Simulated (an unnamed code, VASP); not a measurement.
**Two plane-wave programs on O**

```
CELL_PARAMETERS angstrom
9.00000 0.00000 0.00000
0.00000 9.50000 0.00000
0.00000 0.00000 10.00000
ATOMIC_POSITIONS crystal
O 0.50000 0.50000 0.43973
O 0.50000 0.50000 0.56027
```

Alike in both runs: functional r2SCAN; k mesh 1 × 1 × 1; occupations fermi-dirac, width 0.05 eV; collinear spin.

The unnamed code relaxed the structure, and its values are those at the end. VASP's run is a single point on that final structure, the one shown.

|  | VASP | unnamed code |
| --- | --- | --- |
| version | VASP 6.6.1 | unnamed code |
| potentials or method | VASP PAW PBE potentials, release 64 (O), cutoff 580 eV | plane waves, PAW |
| valence electrons in the cell | 12 | 12 |

```tsv
	VASP	unnamed code	unnamed code less VASP
rms of the force components (eV/Å)	0.820	0.003	-0.8174
net moment per atom (μB)	1.00	1.00	0.000
size of the moment on the site where the two differ most (μB)	0.83	0.57	-0.257
```

VASP's potentials were made for PBE, not for r2SCAN. Site moments also hang on the region over which each program counts them. One of these differences is far larger than is usual between the two programs; its cause wasn't traced. With one functional, cell and mesh, what is left measures potentials, basis and numerics. The unnamed code's warnings: end state compared, stress scf threshold loose.

Noted on VASP's run: the standard files for N, O and F lose accuracy on very short bonds.
